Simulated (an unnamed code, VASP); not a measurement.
Y3NbO2 in VASP and in the unnamed code

The input INCAR:

```
ALGO     = Normal         # electronic algorithm
EDIFF    = 1E-7           # SCF threshold, eV
EDIFFG   = -0.01          # ionic threshold
ENCUT    = 600            # plane-wave cutoff, eV
GGA      = PE             # functional
IBRION   = 2              # ionic algorithm
ISIF     = 3              # what is computed and relaxed
ISMEAR   = 0              # smearing method
LASPH    = True           # aspherical terms in the spheres
LCHARG   = False          # write CHGCAR
LREAL    = False          # projectors in reciprocal space
LWAVE    = False          # write WAVECAR
NELM     = 100            # most SCF steps
NSW      = 100            # ionic steps
PREC     = Accurate       # precision mode
SIGMA    = 0.1            # smearing width, eV
```

The input KPOINTS:

```
k-points
0
Gamma
  6 6 12
```

The input POSCAR:

```
Y3NbO2
1.0
    6.5431749302      0.0000000000      0.0000000000
   -3.2715874651      5.6665557110      0.0000000000
    0.0000000000      0.0000000000      2.9560324811
Y Nb O
3 1 2
Direct
    0.5000000000      0.0000000000      0.5000000000
    0.0000000000      0.5000000000      0.5000000000
    0.5000000000      0.5000000000      0.5000000000
    0.0000000000      0.0000000000      0.0000000000
    0.3333333333      0.6666666667      0.0000000000
    0.6666666667      0.3333333333      0.0000000000
```

Input for the unnamed code:

```yaml
crystal:
  lattice:
    - [6.5431749302, 0.0, 0.0]
    - [-3.2715874651, 5.666555711, 0.0]
    - [0.0, 0.0, 2.9560324811]
  atoms:
    - { symbol: "Y", position: [0.5, 0.0, 0.5] }
    - { symbol: "Y", position: [0.0, 0.5, 0.5] }
    - { symbol: "Y", position: [0.5, 0.5, 0.5] }
    - { symbol: Nb, position: [0.0, 0.0, 0.0] }
    - { symbol: O, position: [0.3333333333, 0.6666666667, 0.0] }
    - { symbol: O, position: [0.6666666667, 0.3333333333, 0.0] }
basis:
  ecutwfc: 420
kpoints:
  mp_grid: { grid: [6, 6, 12] }
hamiltonian:
  xc: pbe
scf:
  occupations: { method: gaussian, width: 0.1 }
output:
  forces: true
  stress: true
  eigenvalues: true
relax:
  adjacent_minimum: "off"
  f_tol: 0.01
  max_steps: 80
  cell: { stress_tol: 0.05 }
```

Change from the starting cell: species swapped into the LaGe2Ir3 type (P6/mmm, No. 191).

Alike in both runs: task relaxation of cell and atoms; functional PBE; k mesh 6 × 6 × 12; occupations gaussian, width 0.1 eV; no spin polarisation.

```csv
,VASP,unnamed code
version,VASP 6.6.1,unnamed code
potentials or method,"VASP PAW PBE potentials, release 64 (Y_sv, Nb_sv, O)","scalar-relativistic, plane waves, PAW"
plane-wave cutoff (eV),600,420
valence electrons in the cell,58,58
```

```tsv
	VASP	unnamed code	unnamed code less VASP
gap on the k mesh at the Fermi level, each at its own relaxed structure (eV)	none	none	-
relaxed volume (Å³/atom)	18.24	18.26	+0.020
relaxed length of the cell vector where the two differ most in proportion (Å)	6.549	6.552	+0.0030
```

A gap of «none» marks a metal or a gap that the smearing closes.

Time and hardware:

- unnamed code: 27 s of wall time on 1 thread of an Intel Xeon 6975P-C (Granite Rapids), started by `dft run input.yaml --threads 1 --pin off --max-ram 2560MiB --backend cpu --events-out ev --progress --plain --runs-dir out`.

Each run was timed once on a host shared with other jobs, which can slow it. The unnamed code's time covers its whole relaxation, of 4 steps. The unnamed code was a development build.
